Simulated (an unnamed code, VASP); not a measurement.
**One calculation of WS2, two programs**

INCAR

```
SYSTEM = WS2
  ALGO = All
  EDIFF = 1E-6
  ENCUT = 520
  GGA = PE
  GGA_COMPAT = .False.
  ISEARCH = 1
  ISIF = 2
  ISMEAR = 0
  ISPIN = 2
  KPAR = 4
  LASPH = .True.
  LCHARG = .False.
  LDAU = .True.
  LDAUJ = 0 0
  LDAUL = 2 -1
  LDAUPRINT = 1
  LDAUTYPE = 2
  LDAUU = 7 0
  LMAXMIX = 4
  LORBIT = 11
  LREAL = .False.
  LWAVE = .False.
  MAGMOM = 2 -2 0 0 0 0
  NBANDS = 39
  NELM = 300
  PREC = Accurate
  SIGMA = 0.05
```

The input KPOINTS:

```
k-points
0
Gamma
  6 6 6
  0 0 0
```

POSCAR

```
WS2
1.0
    1.8439358300     -1.0645968500     11.1498249600
   -1.8439358300     -1.0645968500     11.1498249600
    0.0000000000     -4.2583874000     11.1498249600
W S
2 4
Direct
    0.0000000000      0.0000000000      0.0000000000
    0.0000000000      0.0000000000      0.5000000000
    0.2520000000      0.2520000000      0.8740000000
    0.7480000000      0.7480000000      0.6260000000
    0.2520000000      0.2520000000      0.3740000000
    0.7480000000      0.7480000000      0.1260000000
```

Input for the unnamed code:

```yaml
crystal:
  lattice:
    - [1.84393583, -1.06459685, 11.14982496]
    - [-1.84393583, -1.06459685, 11.14982496]
    - [0.0, -4.2583874, 11.14982496]
  atoms:
    - { symbol: W, position: [0.0, 0.0, 0.0], spin: 2.0 }
    - { symbol: S, position: [0.252, 0.252, 0.874] }
    - { symbol: S, position: [0.748, 0.748, 0.626] }
    - { symbol: W, position: [0.0, 0.0, 0.5], spin: -2.0 }
    - { symbol: S, position: [0.252, 0.252, 0.374] }
    - { symbol: S, position: [0.748, 0.748, 0.126] }
basis:
  ecutwfc: 420
  ecutrho_ratio: 4
kpoints:
  mp_grid: { grid: [6, 6, 6] }
hamiltonian:
  xc: pbe
  hubbard:
    sites: [{ site: 0, l: d, u_eff: 7.0 }, { site: 3, l: d, u_eff: 7.0 }]
scf:
  occupations: { method: gaussian, width: 0.05 }
  lower_state_search: "off"
  max_iter: 150
output:
  forces: true
  stress: true
  eigenvalues: true
  populations: true
  hubbard: { sites: [{ site: 0, l: d }, { site: 3, l: d }] }
magnetization:
  spin_polarized: true
```

Alike in both runs: task single point; functional PBE; k mesh 6 × 6 × 6; occupations gaussian, width 0.05 eV; collinear spin; Hubbard terms W d U = 7.0 eV.

|  | VASP | unnamed code |
| --- | --- | --- |
| version | VASP 6.6.1 | unnamed code |
| potentials or method | VASP PAW PBE potentials, release 64 (W_sv, S) | scalar-relativistic, plane waves, PAW |
| plane-wave cutoff (eV) | 520 | 420 |
| valence electrons in the cell | 52 | 52 |

```tsv
	VASP	unnamed code	unnamed code less VASP
pressure (GPa)	0.3	1.2	+0.89
rms of the force components (eV/Å)	0.001	0.009	+0.0075
net moment per atom (μB)	0.00	0.00	0.000
size of the moment on the site where the two differ most (μB)	0.03	0.29	+0.259
```

Site moments also hang on the region over which each program counts them. The programs project onto different local orbitals, so the same U acts differently, and such runs can settle in different states. The unnamed code's warnings: filled band counts differ across k points.

Neither program's run includes spin-orbit coupling.

Time and hardware:

- unnamed code: 8 s of wall time on 4 threads of an Arm Neoverse V2, started by `dft run input.yaml --threads 4 --pin off --max-ram 6144MiB --backend cpu --events-out ev --progress --plain --runs-dir out`.

Each run was timed once on a host shared with other jobs, which can slow it. A run may also have computed things that aren't shown. The unnamed code was a development build. These times show the scale of the cost.
